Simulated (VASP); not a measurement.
# Ta4F in VASP: relaxation of the atoms with LDA

Aim: the relaxation of the atoms of Ta4F with LDA.

Everything below comes from runs of VASP 6.6.1. Logs are shortened: lines on timing, memory, paths and dates and some standing lists are left out, and cuts for length are marked.

**1. The cell of the first run**

The cell holds a slab with vacuum, 5 atoms: a = 3.253 Å, b = 3.253 Å, c = 20.213 Å, α = 90.00°, β = 90.00°, γ = 90.00°.

**2. Relaxation of the atoms, LDA**

INCAR reads:

```
PREC = Accurate
ENCUT = 520
EDIFF = 1E-6
ISMEAR = 0
SIGMA = 0.1
LREAL = False
LASPH = True
NELM = 80
ALGO = Fast
ISIF = 2
LWAVE = False
LCHARG = False
LDIPOL = True
IDIPOL = 3
DIPOL = 0.5 0.5 0.354
GGA = CA
IBRION = 2
NSW = 36
EDIFFG = -0.025
KPAR = 4
```

KPOINTS reads:

```
Automatic mesh
0
Gamma
  8 8 1
```

POSCAR reads:

```
Ta4F
1.0
    3.2528501167      0.0000000000      0.0000000000
    0.0000000000      3.2528501167      0.0000000000
    0.0000000000      0.0000000000     20.2133955742
Ta F
4 1
Selective dynamics
Direct
    0.5000000000      0.5000000000      0.1978885727  F F F
    0.0000000000      0.0000000000      0.2783513061  F F F
    0.5000000000      0.5000000000      0.3580225065  F F F
    0.0000000000      0.0000000000      0.4310703534  F F F
    0.1250000000      0.3750000000      0.5047149030  F F T
```

Potentials or basis: VASP PAW LDA potentials, release 64 (Ta_pv, F).

The run is started by

```
> cat potpaw_LDA.64/Ta_pv/POTCAR potpaw_LDA.64/F/POTCAR > POTCAR
> mpirun -np 4 vasp_std > vasp.out
```

OUTCAR:

```text
PREC = Accurate
   ENCUT = 520
   EDIFF = 1E-6
   ISMEAR = 0
   LREAL = False
   LASPH = True
   NELM = 80
   ISIF = 2
   GGA = CA
   IBRION = 2
   NSW = 36
   EDIFFG = -0.025

 ion  position               nearest neighbor table
   1  0.500  0.500  0.198-   2 2.82   2 2.82   2 2.82   2 2.82   3 3.24
   2  0.000  0.000  0.278-   3 2.81   3 2.81   3 2.81   3 2.81   1 2.82   1 2.82   1 2.82   1 2.82
                             4 3.09
   3  0.500  0.500  0.358-   4 2.73   4 2.73   4 2.73   4 2.73   2 2.81   2 2.81   2 2.81   2 2.81
                             1 3.24
   4  0.000  0.000  0.431-   5 1.97   5 2.55   3 2.73   3 2.73   3 2.73   3 2.73   2 3.09
   5  0.125  0.375  0.505-   4 1.97   4 2.55

  LATTYP: Found a simple tetragonal cell.
 ALAT       =     3.2528501167
 C/A-ratio  =     6.2140568575

  Lattice vectors:

 A1 = (   3.2528501167,   0.0000000000,   0.0000000000)
 A2 = (   0.0000000000,   3.2528501167,   0.0000000000)
 A3 = (   0.0000000000,   0.0000000000,  20.2133955742)

Analysis of symmetry for initial positions (statically):
=====================================================================
 Subroutine PRICEL returns:
 Original cell was already a primitive cell.

 Routine SETGRP: Setting up the symmetry group for a
 simple tetragonal supercell.

 Subroutine GETGRP returns: Found  1 space group operations
 (whereof  1 operations were pure point group operations)
 out of a pool of 16 trial point group operations.

The static configuration has the point symmetry C_1 .

Analysis of symmetry for dynamics (positions and initial velocities):
=====================================================================
 Subroutine PRICEL returns:
 Original cell was already a primitive cell.

 Routine SETGRP: Setting up the symmetry group for a
 simple tetragonal supercell.

 Subroutine GETGRP returns: Found  1 space group operations
 (whereof  1 operations were pure point group operations)
 out of a pool of 16 trial point group operations.

The dynamic configuration has the point symmetry C_1 .

Analysis of constrained symmetry for selective dynamics:
=====================================================================
 Subroutine PRICEL returns:
 Original cell was already a primitive cell.

 Routine SETGRP: Setting up the symmetry group for a
 simple tetragonal supercell.

 Subroutine GETGRP returns: Found  1 space group operations
 (whereof  1 operations were pure point group operations)
 out of a pool of 16 trial point group operations.

The constrained configuration has the point symmetry C_1 .

 Subroutine INISYM returns: Found  1 space group operations
 (whereof  1 operations are pure point group operations),
 and found     1 'primitive' translations

----------------------------------------------------------------------------------------

                                     Primitive cell

  volume of cell :     213.8786

  direct lattice vectors                    reciprocal lattice vectors
     3.252850117  0.000000000  0.000000000     0.307422711  0.000000000  0.000000000
     0.000000000  3.252850117  0.000000000     0.000000000  0.307422711  0.000000000
     0.000000000  0.000000000 20.213395574     0.000000000  0.000000000  0.049472143

  length of vectors
     3.252850117  3.252850117 20.213395574     0.307422711  0.307422711  0.049472143

  position of ions in fractional coordinates (direct lattice)
     0.500000000  0.500000000  0.197888573
     0.000000000  0.000000000  0.278351306
     0.500000000  0.500000000  0.358022506
     0.000000000  0.000000000  0.431070353
     0.125000000  0.375000000  0.504714903

  ion indices of the primitive-cell ions
   primitive index   ion index
                 1           1
                 2           2
                 3           3
                 4           4
                 5           5

----------------------------------------------------------------------------------------

 KPOINTS: Automatic mesh

Automatic generation of k-mesh.
 Grid dimensions read from file:
 generate k-points for:    8    8    1

 Generating k-lattice:

  Cartesian coordinates                     Fractional coordinates (reciprocal lattice)
     0.038427839  0.000000000  0.000000000     0.125000000  0.000000000  0.000000000
     0.000000000  0.038427839  0.000000000     0.000000000  0.125000000  0.000000000
     0.000000000  0.000000000  0.049472143     0.000000000  0.000000000  1.000000000

  Length of vectors
     0.038427839  0.038427839  0.049472143

  Shift w.r.t. Gamma in fractional coordinates (k-lattice)
     0.000000000  0.000000000  0.000000000

 Subroutine IBZKPT returns following result:
 ===========================================

 Found     34 irreducible k-points:

 Following reciprocal coordinates:
            Coordinates               Weight
  0.000000  0.000000  0.000000      1.000000
  0.125000  0.000000  0.000000      2.000000
  0.000000  0.125000  0.000000      2.000000
  0.250000  0.000000  0.000000      2.000000
  0.000000  0.250000  0.000000      2.000000
  0.375000  0.000000  0.000000      2.000000
[... 16 lines left out ...]
 -0.250000  0.250000  0.000000      2.000000
  0.375000  0.250000  0.000000      2.000000
 [... further k-points ...]
   k-points           NKPTS =     34   k-points in BZ     NKDIM =     34   number of bands    NBANDS=     30
   number of dos      NEDOS =    301   number of ions     NIONS =      5
   total plane-waves  NPLWV =  86400
   dimension x,y,z NGX =    24 NGY =   24 NGZ =  150
   dimension x,y,z NGXF=    48 NGYF=   48 NGZF=  300
   ions per type =               4   1
   NGX,Y,Z   is equivalent  to a cutoff of  12.27, 12.27, 12.34 a.u.
   NGXF,Y,Z  is equivalent  to a cutoff of  24.53, 24.53, 24.67 a.u.
 SYSTEM =  unknown system
   PREC   = accura    normal or accurate (medium, high low for compatibility)
   ISTART =      0    job   : 0-new  1-cont  2-samecut
   ICHARG =      2    charge: 1-file 2-atom 10-const
   ISPIN  =      1    spin polarized calculation?
   LNONCOLLINEAR =      F non collinear calculations
   LSORBIT =      F    spin-orbit coupling
   LASPH  =      T    aspherical Exc in radial PAW
   ENCUT  =  520.0 eV  38.22 Ry    6.18 a.u.   6.05  6.05 37.58*2*pi/ulx,y,z
   NELM   =     80;   NELMIN=  2; NELMDL= -5     # of ELM steps
   EDIFF  = 0.1E-05   stopping-criterion for ELM
   LREAL  =      F    real-space projection
   EDIFFG = -.3E-01   stopping-criterion for IOM
   NSW    =     36    number of steps for IOM
   IBRION =      2    ionic relax: 0-MD 1-quasi-New 2-CG
   NFREE  =      1    steps in history (QN), initial steepest desc. (CG)
   ISIF   =      2    stress and relaxation
   ISYM   =      2    0-nonsym 1-usesym 2-fastsym
   POTIM  = 0.5000    time-step for ionic-motion
   TEBEG  =    0.0;   TEEND  =   0.0 temperature during run
   PSTRESS=    0.0 pullay stress
   NELECT =      51.0000    total number of electrons
   NUPDOWN=      -1.0000    fix difference up-down
   EMIN   =  10.00;   EMAX   =-10.00  energy-range for DOS
   EFERMI =   0.00;   METHOD = LEGACY
   ISMEAR =     0;   SIGMA  =   0.10  broadening in eV -4-tet -1-fermi 0-gaus
   EFERMI_NEDOS =   21; number of points for ismear=-14 and -15
   IALGO  =     68    algorithm
   IMIX   =      4    mixing-type and parameters
     AMIX     =   0.40;   BMIX     =  1.00
     AMIX_MAG =   1.60;   BMIX_MAG =  1.00
  volume/ion in A,a.u.               =      42.78       288.66
  Fermi-wavevector in a.u.,A,eV,Ry     =   1.015179  1.918409 14.021994  1.030587
  Thomas-Fermi vector in A             =   2.148449
   LORBIT       =      0    0 simple, 1 ext, 2 COOP (PROOUT), +10 PAW based schemes
   GGA     = CA    functional components
   LHFCALC =     F    Hartree Fock is set to
   AEXX    =    0.0000 exact exchange contribution
   IVDW    =     0    specifies the selected vdW correction
   LEPSILON=     F    determine dielectric tensor
   LRPA    =     F    only Hartree local field effects (RPA)
 conjugate gradient relaxation of ions
 non-spin polarized calculation
 RMM-DIIS sequential band-by-band and
 Gauss-broadening in eV      SIGMA  =   0.10
  energy-cutoff  :      520.00
  volume of cell :      213.88
 maximum number of plane-waves:      5812
   NGX = 13   NGY = 13   NGZ = 75

 dipolmoment           0.000000      0.000000     -0.543415 electrons x Angstroem

--------------------------------------- Ionic step        1  -------------------------------------------

 number of electron      51.0000006 magnetization

 Free energy of the ion-electron system (eV)
  ---------------------------------------------------
  ext. energy  EPLUGINS =         0.00000000
  ---------------------------------------------------
  free energy    TOTEN  =       -53.86294244 eV

  energy without entropy =      -53.84219630  energy(sigma->0) =      -53.85256937

------------------------ aborting loop because EDIFF is reached ----------------------------------------

  FORCE on cell =-STRESS in cart. coord.  units (eV):
  Direction    XX          YY          ZZ          XY          YZ          ZX
  --------------------------------------------------------------------------------------
  -------------------------------------------------------------------------------------
  Total       -2.7560980     -5.1242121      1.6066216      0.3925304      0.5636583     -0.4227752
  in kB      -20.6460921    -38.3857742     12.0352968      2.9404680      4.2223972     -3.1670342
  external PRESSURE =     -15.6655232 kB  Pullay stress =       0.0000000 kB
[... 65 lines left out ...]
--------------------------------------- Ionic step        3  -------------------------------------------

 number of electron      51.0000006 magnetization

 dipolmoment           0.000000      0.000000      0.096031 electrons x Angstroem

 Free energy of the ion-electron system (eV)
  ---------------------------------------------------
  ext. energy  EPLUGINS =         0.00000000
  ---------------------------------------------------
  free energy    TOTEN  =       -53.86386232 eV

  energy without entropy =      -53.84325249  energy(sigma->0) =      -53.85355740

 E-fermi :  -1.0291     XC(G=0):  -5.6603

 val. band max:       -1.0294123158   @ k =   0.2500   0.2500   0.0000
 cond. band min:      -1.0145988146   @ k =   0.5000   0.0000   0.0000
 fundamental gap:      0.0148135012
 Fermi energy:        -1.0291260032

 k-point     1 :       0.0000    0.0000    0.0000
  band No.  band energies     occupation
      1     -35.8159      2.00000
      2     -35.7182      2.00000
      3     -35.5575      2.00000
      4     -35.5468      2.00000
      5     -35.5050      2.00000
      6     -35.4853      2.00000
[... 781 lines left out ...]
     29       0.3569      0.00000
     30       0.7383      0.00000

 [... further k-points ...]

------------------------ aborting loop because EDIFF is reached ----------------------------------------

 vacuum level on the upper side and lower side of the slab       (xc-potential included)         0.596        -1.034

  FORCE on cell =-STRESS in cart. coord.  units (eV):
  Direction    XX          YY          ZZ          XY          YZ          ZX
  --------------------------------------------------------------------------------------
  -------------------------------------------------------------------------------------
  Total       -2.7874372     -5.2628845      1.3411499      0.3568717      0.4504171     -0.4711922
  in kB      -20.8808561    -39.4245770     10.0466330      2.6733469      3.3741010     -3.5297285
  external PRESSURE =     -16.7529334 kB  Pullay stress =       0.0000000 kB
[... 20 lines left out ...]
  FREE ENERGIE OF THE ION-ELECTRON SYSTEM (eV)
  ---------------------------------------------------
  free  energy   TOTEN  =       -53.8638623216 eV

  energy  without entropy=      -53.8432524872  energy(sigma->0) =      -53.85355740

 reached required accuracy - stopping structural energy minimisation

 vacuum level on the upper side and lower side of the slab         4.699         3.022
```

It took 4.9 min on 4 MPI ranks of Oxide Virtual Turin-like, shared host; peak memory 0.33 GiB.

What came out:

| Property | Result |
| --- | --- |
| Free energy | -53.8639 eV |
| Energy gained by relaxing | 0.2 meV/atom |
| Ionic steps | 3 |
| Band gap on the k mesh | zero (an odd number of electrons rules out a gap without spin polarisation) |

Step by step:
```
step  energy change (eV)  largest force on free atoms (eV/Å)  pressure (GPa)
   1              0.0000                              0.1664           -1.57
   2             -0.0009                              0.0461           -1.65
   3             -0.0009                              0.0017           -1.68
```

Final structure:
```yaml
crystal:
  lattice:
    - [3.25285, 0.00000, 0.00000]
    - [0.00000, 3.25285, 0.00000]
    - [0.00000, 0.00000, 20.21340]
  atoms:
    - { symbol: Ta, position: [0.50000, 0.50000, 0.19789] }
    - { symbol: Ta, position: [0.00000, 0.00000, 0.27835] }
    - { symbol: Ta, position: [0.50000, 0.50000, 0.35802] }
    - { symbol: Ta, position: [0.00000, 0.00000, 0.43107] }
    - { symbol: F, position: [0.12500, 0.37500, 0.50526] }
```

Levels at points of the mesh, in eV from the Fermi level:
```csv
k point,band 23,band 24,band 25,band 26,band 27,band 28,band 29,band 30
"(0.00, 0.00, 0.00)",-0.14,0.10,0.36,0.36,0.48,0.67,0.83,1.69
"(0.50, 0.00, 0.00)",-1.35,-1.16,0.01,0.05,0.31,1.04,1.18,1.63
"(0.00, 0.50, 0.00)",-1.37,-1.11,0.08,0.16,0.20,1.08,1.26,2.01
"(0.50, 0.50, 0.00)",-1.48,-1.40,-0.42,-0.16,2.04,2.28,2.55,2.85
```

Caveat: spin-orbit coupling is left out, which moves the levels of the heavy elements.
